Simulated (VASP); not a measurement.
Wanted: the native input for a VASP 6.6.1 run.

| Item | Value |
| --- | --- |
| Task | relaxation of cell and atoms |
| Functional | PBE |
| Potentials or basis | VASP PAW PBE potentials, release 64 (Si, O) |
| Cutoff | 600 eV |
| k mesh | 6 × 6 × 4 |
| Occupations | gaussian, width 0.02 eV |
| Spin | no spin polarisation |
| Dipole correction | no |
| Further INCAR settings | ALGO = Normal; EDIFF = 1e-06; IBRION = 2; EDIFFG = -0.01; NSW = 100; ISIF = 3 |

The structure of SiO2 lies in POSCAR:

```
SiO2
1.0
    4.3452523148     -2.5209237741      0.0000000000
    4.3452523148      2.5209237741      0.0000000000
   -0.0250429593      0.0000000000      5.5104137457
Si O
3 6
Direct
    0.5207145564      0.4792854436      0.5000000000
    0.0013714169      0.5233859490      0.8333687209
    0.4766140510      0.9986285831      0.1666312791
    0.2541062873      0.5888675628      0.7050087942
    0.8379905272      0.4188705199      0.6275628054
    0.5811294801      0.1620094728      0.3724371946
    0.4111324372      0.7458937127      0.2949912058
    0.1639356300      0.2509909704      0.0336401065
    0.7490090296      0.8360643700      0.9663598935
```

The input as run:

INCAR

```
SYSTEM = SiO2
PREC = Accurate
ENCUT = 600
EDIFF = 1E-6
ISMEAR = 0
SIGMA = 0.02
LREAL = .False.
LASPH = .True.
NELM = 100
ALGO = Normal
ISIF = 3
LWAVE = .False.
LCHARG = .False.
GGA = PE
IBRION = 2
NSW = 100
EDIFFG = -0.01
```

KPOINTS

```
regular mesh
0
Gamma
  6 6 4
  0 0 0
```

Potentials or basis: VASP PAW PBE potentials, release 64 (Si, O).

Launch:

```sh
$ cat potpaw_PBE.64/Si/POTCAR potpaw_PBE.64/O/POTCAR > POTCAR
$ mpirun -np 1 vasp_std > vasp.out
```

It gave:

The relaxed volume is 13.33 Å³/atom and the relaxed cell is a = 5.015 Å, b = 5.015 Å, c = 5.504 Å, α = 90.02°, β = 90.02°, γ = 60.08°. The space group after relaxing (to 0.1 Å) is P3_121 (No. 152), the energy gained by relaxing is 0.1 meV/atom and the ionic steps are 33. The pressure after relaxing is 0.0 GPa, the largest force after relaxing is 0.009 eV/Å and the band gap on the k mesh is 5.69 eV (least direct gap 6.02 eV).

Run time: 35 min on 1 thread of Intel(R) Xeon(R) Platinum 8259CL CPU @ 2.50GHz (Skylake/Cascade Lake) (shared host), peak memory 0.36 GiB.
